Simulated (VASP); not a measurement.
# Cu (Im-3m) in VASP: a series of runs

Cu is run at these levels: PBEsol; tasks: single point.

All numbers are computed with VASP 6.6.1; they aren't measurements. Logs are shortened: lines on timing, memory, paths and dates and some standing lists are left out, and cuts for length are marked.

## 1. The cell of the first run

Symmetry: Im-3m, No. 229, cubic system. The conventional cell has a = 2.868 Å, b = 2.868 Å, c = 2.868 Å, α = 90.00°, β = 90.00°, γ = 90.00°. Within 3.3 Å of Cu (site symmetry m-3m) lie 14 Cu at 2.48 to 2.87 Å.

This isn't the form of Cu at room conditions, which is fcc.

## 2. Single point, PBEsol

The input, INCAR:

```
SYSTEM = Cu
PREC     = Accurate       ! precision mode
ENCUT    = 600            ! plane-wave cutoff, eV
EDIFF    = 1E-6           ! SCF threshold, eV
ISMEAR   = 0              ! smearing method
SIGMA    = 0.1            ! smearing width, eV
LREAL    = .False.        ! projectors in reciprocal space
LASPH    = .True.         ! aspherical terms in the spheres
NELM     = 120            ! most SCF steps
ALGO     = Normal         ! electronic algorithm
ISIF     = 2              ! what is computed and relaxed
LWAVE    = .False.        ! write WAVECAR
LCHARG   = .False.        ! write CHGCAR
GGA      = PS             ! functional
NBANDS   = 12             ! bands
GGA_COMPAT= .False.
```

The input, KPOINTS:

```
regular mesh
0
Gamma
  8 8 8
  0 0 0
```

The input, POSCAR:

```
Cu
1.0
   -1.4341921420      1.4341921420      1.4341921420
    1.4341921420     -1.4341921420      1.4341921420
    1.4341921420      1.4341921420     -1.4341921420
Cu
1
Direct
    0.0000000000      0.0000000000      0.0000000000
```

Potentials or basis: VASP PAW PBE potentials, release 64 (Cu).

Run with:

```sh
$ cat potpaw_PBE.64/Cu/POTCAR > POTCAR
$ mpirun -np 1 vasp_std > vasp.out
```

OUTCAR:

```text
SYSTEM = Cu
   PREC = Accurate
   ENCUT = 600
   EDIFF = 1E-6
   ISMEAR = 0
   LREAL = .False.
   LASPH = .True.
   NELM = 120
   ISIF = 2
   GGA = PS

 ion  position               nearest neighbor table
   1  0.000  0.000  0.000-

  LATTYP: Found a body centered cubic cell.
 ALAT       =     2.8683842840

  Lattice vectors:

 A1 = (  -1.4341921420,   1.4341921420,   1.4341921420)
 A2 = (   1.4341921420,  -1.4341921420,   1.4341921420)
 A3 = (   1.4341921420,   1.4341921420,  -1.4341921420)

Analysis of symmetry for initial positions (statically):
=====================================================================
 Subroutine PRICEL returns:
 Original cell was already a primitive cell.

 Routine SETGRP: Setting up the symmetry group for a
 body centered cubic supercell.

 Subroutine GETGRP returns: Found 48 space group operations
 (whereof 48 operations were pure point group operations)
 out of a pool of 48 trial point group operations.

The static configuration has the point symmetry O_h .

Analysis of symmetry for dynamics (positions and initial velocities):
=====================================================================
 Subroutine PRICEL returns:
 Original cell was already a primitive cell.

 Routine SETGRP: Setting up the symmetry group for a
 body centered cubic supercell.

 Subroutine GETGRP returns: Found 48 space group operations
 (whereof 48 operations were pure point group operations)
 out of a pool of 48 trial point group operations.

The dynamic configuration has the point symmetry O_h .

 Subroutine INISYM returns: Found 48 space group operations
 (whereof 48 operations are pure point group operations),
 and found     1 'primitive' translations

----------------------------------------------------------------------------------------

                                     Primitive cell

  volume of cell :      11.8000

  direct lattice vectors                    reciprocal lattice vectors
    -1.434192142  1.434192142  1.434192142     0.000000000  0.348628322  0.348628322
     1.434192142 -1.434192142  1.434192142     0.348628322  0.000000000  0.348628322
     1.434192142  1.434192142 -1.434192142     0.348628322  0.348628322  0.000000000

  length of vectors
     2.484093658  2.484093658  2.484093658     0.493034901  0.493034901  0.493034901

  position of ions in fractional coordinates (direct lattice)
     0.000000000  0.000000000  0.000000000

  ion indices of the primitive-cell ions
   primitive index   ion index
                 1           1

----------------------------------------------------------------------------------------

 KPOINTS: regular mesh

Automatic generation of k-mesh.
 Grid dimensions read from file:
 generate k-points for:    8    8    8

 Generating k-lattice:

  Cartesian coordinates                     Fractional coordinates (reciprocal lattice)
     0.000000000  0.043578540  0.043578540     0.125000000  0.000000000  0.000000000
     0.043578540  0.000000000  0.043578540     0.000000000  0.125000000  0.000000000
     0.043578540  0.043578540  0.000000000     0.000000000  0.000000000  0.125000000

  Length of vectors
     0.061629363  0.061629363  0.061629363

  Shift w.r.t. Gamma in fractional coordinates (k-lattice)
     0.000000000  0.000000000  0.000000000

 Subroutine IBZKPT returns following result:
 ===========================================

 Found     29 irreducible k-points:

 Following reciprocal coordinates:
            Coordinates               Weight
  0.000000  0.000000  0.000000      1.000000
  0.125000  0.000000  0.000000     12.000000
  0.250000  0.000000  0.000000     12.000000
  0.375000  0.000000  0.000000     12.000000
  0.500000  0.000000  0.000000      6.000000
  0.125000  0.125000  0.000000     24.000000
[... 16 lines left out ...]
 -0.250000  0.250000  0.250000      6.000000
 -0.375000  0.375000  0.250000     24.000000
 [... further k-points ...]
   k-points           NKPTS =     29   k-points in BZ     NKDIM =     29   number of bands    NBANDS=     12
   number of dos      NEDOS =    301   number of ions     NIONS =      1
   total plane-waves  NPLWV =   8000
   dimension x,y,z NGX =    20 NGY =   20 NGZ =   20
   dimension x,y,z NGXF=    40 NGYF=   40 NGZF=   40
   ions per type =               1
   NGX,Y,Z   is equivalent  to a cutoff of  13.38, 13.38, 13.38 a.u.
   NGXF,Y,Z  is equivalent  to a cutoff of  26.77, 26.77, 26.77 a.u.
 SYSTEM =  Cu
   PREC   = accura    normal or accurate (medium, high low for compatibility)
   ISTART =      0    job   : 0-new  1-cont  2-samecut
   ICHARG =      2    charge: 1-file 2-atom 10-const
   ISPIN  =      1    spin polarized calculation?
   LNONCOLLINEAR =      F non collinear calculations
   LSORBIT =      F    spin-orbit coupling
   LASPH  =      T    aspherical Exc in radial PAW
   ENCUT  =  600.0 eV  44.10 Ry    6.64 a.u.   4.96  4.96  4.96*2*pi/ulx,y,z
   NELM   =    120;   NELMIN=  2; NELMDL= -5     # of ELM steps
   EDIFF  = 0.1E-05   stopping-criterion for ELM
   LREAL  =      F    real-space projection
   EDIFFG = 0.1E-04   stopping-criterion for IOM
   NSW    =      0    number of steps for IOM
   IBRION =     -1    ionic relax: 0-MD 1-quasi-New 2-CG
   NFREE  =      0    steps in history (QN), initial steepest desc. (CG)
   ISIF   =      2    stress and relaxation
   ISYM   =      2    0-nonsym 1-usesym 2-fastsym
   POTIM  = 0.5000    time-step for ionic-motion
   TEBEG  =    0.0;   TEEND  =   0.0 temperature during run
   PSTRESS=    0.0 pullay stress
   NELECT =      11.0000    total number of electrons
   NUPDOWN=      -1.0000    fix difference up-down
   EMIN   =  10.00;   EMAX   =-10.00  energy-range for DOS
   EFERMI =   0.00;   METHOD = LEGACY
   ISMEAR =     0;   SIGMA  =   0.10  broadening in eV -4-tet -1-fermi 0-gaus
   EFERMI_NEDOS =   21; number of points for ismear=-14 and -15
   IALGO  =     38    algorithm
   IMIX   =      4    mixing-type and parameters
     AMIX     =   0.40;   BMIX     =  1.00
     AMIX_MAG =   1.60;   BMIX_MAG =  1.00
  volume/ion in A,a.u.               =      11.80        79.63
  Fermi-wavevector in a.u.,A,eV,Ry     =   1.599233  3.022112 34.797525  2.557546
  Thomas-Fermi vector in A             =   2.696558
   LORBIT       =      0    0 simple, 1 ext, 2 COOP (PROOUT), +10 PAW based schemes
   GGA     = PS    functional components
   LHFCALC =     F    Hartree Fock is set to
   AEXX    =    0.0000 exact exchange contribution
   IVDW    =     0    specifies the selected vdW correction
   LEPSILON=     F    determine dielectric tensor
   LRPA    =     F    only Hartree local field effects (RPA)
 non-spin polarized calculation
 Gauss-broadening in eV      SIGMA  =   0.10
  energy-cutoff  :      600.00
  volume of cell :       11.80
 maximum number of plane-waves:       420
   NGX =  9   NGY =  9   NGZ =  9

 number of electron      10.9999995 magnetization

 Free energy of the ion-electron system (eV)
  ---------------------------------------------------
  ext. energy  EPLUGINS =         0.00000000
  ---------------------------------------------------
  free energy    TOTEN  =        -4.22878457 eV

  energy without entropy =       -4.22209737  energy(sigma->0) =       -4.22544097

 E-fermi :   7.4672     XC(G=0): -12.9164

 val. band max:        7.4501786227   @ k =   0.3750   0.1250  -0.0000
 cond. band min:       7.6987953760   @ k =   0.2500   0.2500   0.0000
 fundamental gap:      0.2486167533
 Fermi energy:         7.4671528823

 k-point     1 :       0.0000    0.0000    0.0000
  band No.  band energies     occupation
      1      -1.9791      2.00000
      2       4.2918      2.00000
      3       4.2918      2.00000
      4       4.2918      2.00000
      5       5.3118      2.00000
      6       5.3118      2.00000
      7      32.4650      0.00000
      8      32.4650      0.00000
      9      32.4650      0.00000
     10      35.8183      0.00000
     11      35.8183      0.00000
     12      35.8183      0.00000

 k-point     2 :       0.1250    0.0000    0.0000
  band No.  band energies     occupation
      1      -1.3828      2.00000
      2       4.1836      2.00000
      3       4.2793      2.00000
      4       4.5176      2.00000
      5       5.2200      2.00000
      6       5.3209      2.00000
      7      27.5890      0.00000
      8      30.6575      0.00000
      9      31.3019      0.00000
     10      31.9997      0.00000
     11      33.3751      0.00000
     12      34.6637      0.00000

 k-point     3 :       0.2500    0.0000    0.0000
  band No.  band energies     occupation
      1       0.2620      2.00000
      2       3.9280      2.00000
      3       4.2275      2.00000
      4       5.1005      2.00000
      5       5.1560      2.00000
      6       5.3521      2.00000
      7      20.9322      0.00000
      8      27.6339      0.00000
      9      28.3529      0.00000
     10      29.8683      0.00000
     11      32.1998      0.00000
     12      36.6684      0.00000
[... 286 lines left out ...]
 k-point    23 :      -0.2500    0.2500    0.2500
  band No.  band energies     occupation
      1       2.0275      2.00000
      2       4.0795      2.00000
      3       4.5942      2.00000
      4       4.5942      2.00000
      5       5.0804      2.00000
      6       6.0932      2.00000
      7      21.9435      0.00000
      8      21.9435      0.00000
      9      23.5647      0.00000
     10      24.8314      0.00000
     11      39.4129      0.00000
     12      39.4129      0.00000

 k-point    24 :      -0.3750    0.3750    0.2500
  band No.  band energies     occupation
      1       2.9691      2.00000
      2       3.5982      2.00000
      3       4.6073      2.00000
      4       4.9129      2.00000
      5       5.6358      2.00000
      6       7.8331      0.00000
      7      16.7724      0.00000
      8      19.7577      0.00000
      9      22.9394      0.00000
     10      26.1329      0.00000
     11      35.0105      0.00000
     12      38.0065      0.00000

 [... further k-points ...]
[... 5 lines left out ...]
  --------------------------------------------------------------------------------------
  -------------------------------------------------------------------------------------
  Total       -0.3606467     -0.3606467     -0.3606467     -0.0000000      0.0000000     -0.0000000
  in kB      -48.9677883    -48.9677883    -48.9677883     -0.0000000      0.0000000     -0.0000000
  external PRESSURE =     -48.9677883 kB  Pullay stress =       0.0000000 kB

 VOLUME and BASIS-vectors are now :
 -----------------------------------------------------------------------------
  energy-cutoff  :      600.00
  volume of cell :       11.80
      direct lattice vectors                 reciprocal lattice vectors
    -1.434192142  1.434192142  1.434192142     0.000000000  0.348628322  0.348628322
     1.434192142 -1.434192142  1.434192142     0.348628322  0.000000000  0.348628322
     1.434192142  1.434192142 -1.434192142     0.348628322  0.348628322  0.000000000

 POSITION                                       TOTAL-FORCE (eV/Angst)
 -----------------------------------------------------------------------------------
      0.00000      0.00000      0.00000        -0.000000      0.000000     -0.000000
 -----------------------------------------------------------------------------------
    total drift:                                0.000000     -0.000000      0.000000

  FREE ENERGIE OF THE ION-ELECTRON SYSTEM (eV)
  ---------------------------------------------------
  free  energy   TOTEN  =        -4.2287845744 eV

  energy  without entropy=       -4.2220973691  energy(sigma->0) =       -4.22544097
```

Wall time 5.4 s (1 thread of Intel Xeon (Emerald Rapids), shared host); peak memory 0.12 GiB.

Results:

| Quantity | Value |
| --- | --- |
| Free energy | -4.2288 eV |
| Pressure | -4.9 GPa |
| Band gap on the k mesh | zero (an odd number of electrons rules out a gap without spin polarisation) |

Caveat: the k points lie up to 0.39 Å⁻¹ apart, too coarse for converged energies and pressures of a metal; the PAW data sets were made with another functional, which shifts forces and pressure a little.

## 3. Single point, PBEsol

This run uses another cell than the first one, of 11.35 Å³/atom.

The input, INCAR:

```
SYSTEM = Cu
ALGO = Normal ; EDIFF = 1E-6
ENCUT = 600 ; GGA = PS
GGA_COMPAT = .False. ; ISIF = 2
ISMEAR = 0 ; LASPH = .True.
LCHARG = .False. ; LREAL = .False.
LWAVE = .False. ; NBANDS = 12
NELM = 120 ; PREC = Accurate
SIGMA = 0.1
```

The input, KPOINTS:

```
k-points
0
Gamma
  20 20 20
  0 0 0
```

The input, POSCAR:

```
Cu
1.0
   -1.4156893689      1.4156893689      1.4156893689
    1.4156893689     -1.4156893689      1.4156893689
    1.4156893689      1.4156893689     -1.4156893689
Cu
1
Direct
    0.0000000000      0.0000000000      0.0000000000
```

Potentials or basis: VASP PAW PBE potentials, release 64 (Cu).

Run with:

```sh
$ cat potpaw_PBE.64/Cu/POTCAR > POTCAR
$ mpirun -np 1 vasp_std > vasp.out
```

Run time: 28 s. Hardware: 1 thread of Intel Xeon 8481C, shared host; peak memory 0.16 GiB.

It converged, with:

* Free energy: -4.2682 eV
* Pressure: 0.9 GPa
* Band gap on the k mesh: zero (an odd number of electrons rules out a gap without spin polarisation)

Levels at points of the mesh, in eV from the Fermi level:
| k point | band 2 | band 3 | band 4 | band 5 | band 6 | band 7 | band 8 | band 9 |
| --- | --- | --- | --- | --- | --- | --- | --- | --- |
| (0.00, 0.00, 0.00) | -3.24 | -3.24 | -3.24 | -2.15 | -2.15 | 25.43 | 25.43 | 25.43 |
| (0.50, 0.00, 0.00) | -3.99 | -2.20 | -2.04 | -1.38 | -0.73 | 4.55 | 17.80 | 17.99 |
| (0.50, 0.50, 0.50) | -4.86 | -1.56 | -1.56 | -1.56 | 8.33 | 8.33 | 8.33 | 13.89 |

Caveat: the PAW data sets were made with another functional, which shifts forces and pressure a little.

The gap in the log of VASP goes by the Fermi energy; the results here count the filled bands.